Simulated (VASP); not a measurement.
A run of VASP 6.6.1 is set up as follows.

The input INCAR:

```
SYSTEM = MnS
ALGO = All
EDIFF = 1E-6
ENCUT = 540
GGA = PE
GGA_COMPAT = .FALSE.
ISEARCH = 1
ISIF = 2
ISMEAR = -1
ISPIN = 2
KPAR = 4
LASPH = .TRUE.
LCHARG = .TRUE.
LMAXMIX = 4
LORBIT = 11
LREAL = .FALSE.
LVHAR = .TRUE.
LWAVE = .FALSE.
MAGMOM = 4 0
NBANDS = 20
NELM = 300
PREC = Accurate
SIGMA = 0.05
```

Contents of KPOINTS:

```
k-points
0
G
  9 9 9
  0 0 0
```

Contents of POSCAR:

```
MnS
1.0
    0.0000000000      2.5060127231      2.5060127231
    2.5060127231      0.0000000000      2.5060127231
    2.5060127231      2.5060127231      0.0000000000
Mn S
1 1
Direct
    0.0000000000      0.0000000000      0.0000000000
    0.7500000000      0.7500000000      0.7500000000
```

Potentials or basis: VASP PAW PBE potentials, release 64 (Mn_pv, S).

Launch:

```bash
$ cat potpaw_PBE.64/Mn_pv/POTCAR potpaw_PBE.64/S/POTCAR > POTCAR
$ mpirun -np 4 vasp_std > vasp.out
```

(1) What does it give for the net moment?

(2) Estimate the pressure.

(3) Predict the site moments.

Answers

(1) -0.25 μB per cell.

(2) -2.2 GPa.

(3) Mn -0.24; S +0.01 μB.

The PBE single point behind this (2 atoms in its input) took 98 s of wall time on 4 MPI ranks of Intel Xeon Platinum 8375C (Ice Lake). The host was shared with other jobs.
